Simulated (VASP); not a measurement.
Input of a VASP 6.6.1 run:

File INCAR:

```
  PREC = Accurate
  ENCUT = 600
  EDIFF = 1E-6
  ISMEAR = 0
  SIGMA = 0.1
  LREAL = F
  LASPH = T
  NELM = 100
  ALGO = Normal
  ISIF = 3
  LWAVE = F
  LCHARG = F
  GGA = PE
  IBRION = 2
  NSW = 90
  EDIFFG = -0.04
```

Contents of KPOINTS:

```
Automatic mesh
0
Gamma
  6 6 6
```

Contents of POSCAR:

```
ZnCl
1.0
    0.0000000000      2.8157231841      2.8157231841
    2.8157231841      0.0000000000      2.8157231841
    2.8157231841      2.8157231841      0.0000000000
Zn Cl
1 1
Direct
    0.0000000000      0.0000000000      0.0000000000
    0.7500000000      0.7500000000      0.7500000000
```

Potentials or basis: VASP PAW PBE potentials, release 64 (Zn, Cl).

The run is started by

```sh
$ cat potpaw_PBE.64/Zn/POTCAR potpaw_PBE.64/Cl/POTCAR > POTCAR
$ mpirun -np 1 vasp_std > vasp.out
```

Question: What does it give for the band gap on the k mesh?

Answer: Zero (an odd number of electrons rules out a gap without spin polarisation).

Question: What does it give for the relaxed cell?

Answer: a = 4.361 Å, b = 4.361 Å, c = 4.361 Å, α = 60.00°, β = 60.00°, γ = 60.00°.

Question: What does it give for the relaxed volume?

Answer: 29.32 Å³/atom.

Question: What does it give for the space group after relaxing (to 0.1 Å)?

Answer: F-43m (No. 216).

Step by step:
| step | energy change (eV) | largest force (eV/Å) | pressure (GPa) | volume (Å³) |
| --- | --- | --- | --- | --- |
| 1 | 0.0000 | 0.0000 | 11.09 | 44.65 |
| 2 | -0.3668 | 0.0000 | 1.41 | 55.39 |
| 3 | -0.3793 | 0.0000 | -0.35 | 59.54 |
| 4 | -0.3804 | 0.0000 | 0.01 | 58.65 |

Caveat: the volume moved by over 15 % at a fixed basis, so the end points are rough; an odd number of electrons without spin polarisation forces a metal; a magnetic or distorted state may lie lower.

The PBE cell relaxation behind this (2 atoms in its input) took 18 s of wall time on one MPI rank of Intel Xeon 8481C. The host was shared with other jobs, which can slow a run.
